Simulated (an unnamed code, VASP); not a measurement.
**One calculation of MgSi3N2, two programs**

The input INCAR:

```
SYSTEM = MgSi3N2
PREC = Accurate ; ENCUT = 520
EDIFF = 1E-7 ; ISMEAR = 0
SIGMA = 0.1 ; LREAL = .FALSE.
LASPH = .TRUE. ; NELM = 150
ALGO = Normal ; ISIF = 2
LWAVE = .FALSE. ; LCHARG = .FALSE.
ISPIN = 2 ; MAGMOM = 0 0 0 0 1 1
LORBIT = 11 ; GGA = PE
NBANDS = 25
```

KPOINTS

```
regular mesh
0
G
  6 6 4
  0 0 0
```

POSCAR

```
MgSi3N2
1.0
    5.1973212218      0.0000000000      0.0000000000
   -2.5986606109      4.5010122097      0.0000000000
    0.0000000000      0.0000000000      4.2563396057
Mg Si N
1 3 2
Direct
    0.0000000000      0.0000000000      0.6951135259
    0.5000000000      0.5000000000      0.3952523979
    0.5000000000      0.0000000000      0.3952523979
    0.0000000000      0.5000000000      0.3952523979
    0.6666666667      0.3333333333      0.1563831152
    0.3333333333      0.6666666667      0.1563831152
```

Input for the unnamed code:

```yaml
crystal:
  lattice:
    - [5.1973212218, 0.0, 0.0]
    - [-2.5986606109, 4.5010122097, 0.0]
    - [0.0, 0.0, 4.2563396057]
  atoms:
    - { symbol: Mg, position: [0.0, 0.0, 0.6951135259] }
    - { symbol: Si, position: [0.5, 0.5, 0.3952523979] }
    - { symbol: Si, position: [0.5, 0.0, 0.3952523979] }
    - { symbol: Si, position: [0.0, 0.5, 0.3952523979] }
    - { symbol: "N", position: [0.6666666667, 0.3333333333, 0.1563831152], spin: 1.0 }
    - { symbol: "N", position: [0.3333333333, 0.6666666667, 0.1563831152], spin: 1.0 }
basis:
  ecutwfc: 420
kpoints:
  mp_grid: { grid: [6, 6, 4] }
hamiltonian:
  xc: pbe
scf:
  occupations: { method: gaussian, width: 0.1 }
  lower_state_search: "off"
output:
  forces: true
  stress: true
  eigenvalues: true
  populations: true
magnetization:
  spin_polarized: true
```

Change from the starting cell: species swapped into the ErCo3Ge2 type (P6mm, No. 183).

Alike in both runs: task single point; functional PBE; k mesh 6 × 6 × 4; occupations gaussian, width 0.1 eV; collinear spin.

```csv
,VASP,unnamed code
version,VASP 6.6.1,unnamed code
potentials or method,"VASP PAW PBE potentials, release 64 (Mg, Si, N)","scalar-relativistic, plane waves, PAW"
plane-wave cutoff (eV),520,420
valence electrons in the cell,24,32
```

VASP gave:

| Property | Result |
| --- | --- |
| gap on the k mesh at the Fermi level (eV) | none |
| pressure (GPa) | -0.1 |
| traceless stress, the component that is largest in VASP (GPa) | 0.12 |
| rms of the force components (eV/Å) | 0.003 |
| net moment per atom (μB) | 0.00 |

Question: Which values does the unnamed code return?

Answer: gap on the k mesh at the Fermi level (eV): none; pressure (GPa): 0.0; traceless stress, the component that is largest in VASP (GPa): 0.19; rms of the force components (eV/Å): 0.001; net moment per atom (μB): 0.00.

Atom by atom the forces differ by 0.003 eV/Å (rms over components). A gap of «none» marks a metal or a gap that the smearing closes. The functional is the same, so the differences come from potentials, cutoffs and numerics. VASP's potentials hold 24 valence electrons a cell and the unnamed code's 32, so a difference there can come from the potentials and not from the codes. The unnamed code's warnings: seeded moment not kept.

The k mesh is coarse, so the values compare programs but aren't converged.

Time and hardware:

- unnamed code: 28 s of wall time on 1 thread of an AMD EPYC (Zen 3), started by `dft run input.yaml --threads 1 --pin off --max-ram 2560MiB --backend cpu --events-out ev --progress --plain --runs-dir out`.

Each run was timed once on a shared host, so it is rough. A time includes anything else that the run computed. The unnamed code was a development build. These times show the scale of the cost.
